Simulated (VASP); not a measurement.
# Li16H (a cell with a defect): single point with PBE+D3(BJ)

System: Li16H (a cell with a defect).

```
CELL_PARAMETERS angstrom
6.98000 0.00000 0.00000
0.00000 6.98000 0.00000
0.00000 0.00000 6.98000
ATOMIC_POSITIONS crystal
Li 0.99326 0.00892 0.00635
Li 0.50448 0.99414 0.97605
Li 0.00038 0.49992 0.02107
Li 0.99324 0.00890 0.49385
Li 0.26154 0.23972 0.25011
Li 0.49239 0.50735 0.00538
Li 0.50449 0.99413 0.52415
Li 0.73029 0.24561 0.25010
Li 0.00036 0.49994 0.47912
Li 0.25468 0.76917 0.25010
Li 0.24200 0.25817 0.75008
Li 0.49241 0.50737 0.49481
Li 0.74226 0.75813 0.25008
Li 0.77099 0.28562 0.75010
Li 0.21110 0.72703 0.75010
Li 0.77644 0.72529 0.75011
H 0.97930 0.52991 0.75010
```

```yaml
Program: VASP 6.6.1
Task: single point
Functional: PBE
Dispersion: D3(BJ)
Potentials_or_basis: VASP PAW PBE potentials, release 64 (Li_sv, H)
Cutoff: 520 eV
k_mesh: 3 × 3 × 3
Occupations: fermi-dirac, width 0.1 eV
Spin: no spin polarisation
Dipole_correction: no
Further_INCAR_settings: LREAL = Auto; ALGO = Normal; EDIFF = 1e-06; NBANDS = 38
```

```yaml
Largest_force: 0.028 eV/Å
Band_gap_on_the_k_mesh: zero (an odd number of electrons rules out a gap without spin polarisation)
Dispersion_energy_per_atom: -0.157 eV
```

Forces in eV/Å, atoms in the order of the input:
```
Li   0.003 -0.003 -0.003
Li  -0.007  0.006 -0.008
Li  -0.003  0.003  0.007
Li   0.004 -0.003  0.003
Li   0.006 -0.004  0.000
Li   0.005 -0.002 -0.004
Li  -0.007  0.007  0.008
Li  -0.004 -0.008  0.000
Li  -0.003  0.003 -0.007
Li   0.008  0.003  0.000
Li  -0.019  0.021  0.000
Li   0.006 -0.002  0.004
Li  -0.008  0.009  0.000
Li   0.006  0.002  0.000
Li   0.002 -0.004  0.000
Li   0.003 -0.004  0.000
H    0.008 -0.024  0.000
```

Levels at points of the mesh, in eV from the Fermi level:
```csv
k point,band 21,band 22,band 23,band 24,band 25,band 26,band 27,band 28
"(0.00, 0.00, 0.00)",-1.14,-1.11,-1.05,-0.31,0.26,0.27,0.27,0.28
```

Wall time 3.9 min on 1 thread of AMD EPYC 7R13 Processor (Zen 3) (shared host), peak memory 0.37 GiB.
